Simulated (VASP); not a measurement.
Write the native input for VASP 6.6.1 that does the following.

```yaml
Task: single point
Functional: PBE
Potentials_or_basis: VASP PAW PBE potentials, release 64 (Ac, As)
Cutoff: 520 eV
k_mesh: 10 × 10 × 6
Occupations: gaussian, width 0.05 eV
Spin: no spin polarisation
Dipole_correction: no
Further_INCAR_settings: ALGO = Normal; EDIFF = 1e-06; NBANDS = 24
```

The structure of AcAs lies in POSCAR:

```
AcAs
1.0
    4.4775681843      0.0000000000      0.0000000000
   -2.2387840921      3.8776877947      0.0000000000
    0.0000000000      0.0000000000      7.8744775779
Ac As
2 2
Direct
    0.0000000000      0.0000000000      0.0000000000
    0.0000000000      0.0000000000      0.5000000000
    0.3333333333      0.6666666667      0.2500000000
    0.6666666667      0.3333333333      0.7500000000
```

These files were run (other wordings do the same):

INCAR

```
  PREC = Accurate
  ENCUT = 520
  EDIFF = 1E-6
  ISMEAR = 0
  SIGMA = 0.05
  LREAL = F
  LASPH = T
  NELM = 100
  ALGO = Normal
  ISIF = 2
  LWAVE = F
  LCHARG = F
  GGA = PE
  NBANDS = 24
```

KPOINTS

```
Automatic mesh
0
Gamma
  10 10 6
```

Potentials or basis: VASP PAW PBE potentials, release 64 (Ac, As).

The run is started by

```bash
$ cat potpaw_PBE.64/Ac/POTCAR potpaw_PBE.64/As/POTCAR > POTCAR
$ mpirun -np 1 vasp_std > vasp.out
```

Results of the run:

* Pressure: -0.1 GPa
* Band gap on the k mesh: 0.07 eV

Caveat: spin-orbit coupling is left out, which moves the levels of the heavy elements.

It took 110 s on 1 thread of Intel(R) Xeon(R) 6975P-C (Granite Rapids), on a shared host, peak memory 0.38 GiB.
